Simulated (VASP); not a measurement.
Ti3B2:

```xyz
5
Lattice="1.5285 0.8825 7.0854 -1.5285 0.8825 7.0854 0.0000 -1.7650 7.0854" Properties=species:S:1:pos:R:3 pbc="T T T"
Ti    0.0000    0.0000    0.0000
Ti    0.0000    0.0000    4.4532
Ti    0.0000    0.0000   16.8029
B     0.0000    0.0000    8.5024
B     0.0000    0.0000   12.7537
```

```yaml
Program: VASP 6.6.1
Task: relaxation of cell and atoms
Functional: PBE
Potentials_or_basis: VASP PAW PBE potentials, release 64 (Ti_sv, B)
Cutoff: 600 eV
k_mesh: 6 × 6 × 6
Occupations: gaussian, width 0.1 eV
Spin: no spin polarisation
```

At the start: pressure 19.4 GPa; volume 11.47 Å³/atom.

Problem. How do energy, volume and symmetry change on relaxing?

Solution. Over 14 steps the energy falls by 217.5 meV/atom and the volume is 13.44 Å³/atom (+17.2 %); space group R-3m (No. 166, to 0.1 Å) before and after.

The path:
```tsv
step	energy change (eV)	largest force (eV/Å)	pressure (GPa)	volume (Å³)
1	0.0000	2.3611	19.40	57.34
2	-0.6819	1.2209	-9.13	69.65
3	-0.7330	1.3712	-4.38	66.74
4	-0.9266	0.6611	0.08	65.54
5	-0.9491	0.6496	2.76	64.95
6	-1.0060	0.2842	-0.48	66.67
7	-1.0126	0.1172	-1.91	67.50
8	-1.0545	0.0646	-0.16	66.96
9	-1.0638	0.2287	1.04	66.60
10	-1.0841	0.1801	-0.73	67.41
11	-1.0842	0.1776	-0.77	67.46
12	-1.0856	0.0660	0.93	66.80
13	-1.0871	0.0714	0.21	67.07
14	-1.0876	0.0187	-0.07	67.22
```

Final structure:
```xyz
5
Lattice="1.5727 0.9080 7.8457 -1.5727 0.9080 7.8457 0.0000 -1.8160 7.8457" Properties=species:S:1:pos:R:3 pbc="T T T"
Ti    0.0000    0.0000    0.0000
Ti    0.0000    0.0000    5.2517
Ti    0.0000    0.0000   18.2854
B     0.0000    0.0000    9.2025
B     0.0000    0.0000   14.3346
```

Caveat: the k points lie up to 0.39 Å⁻¹ apart in the final cell; the volume moved by over 15 % at a fixed basis, so the end points are rough.

The PBE cell relaxation behind this (5 atoms in its input) needed 20 min (wall time) on one MPI rank of Intel Xeon 6975P-C (Granite Rapids). The command was `mpirun -np 1 vasp_std > vasp.out`. The host was shared, so the time is rough.
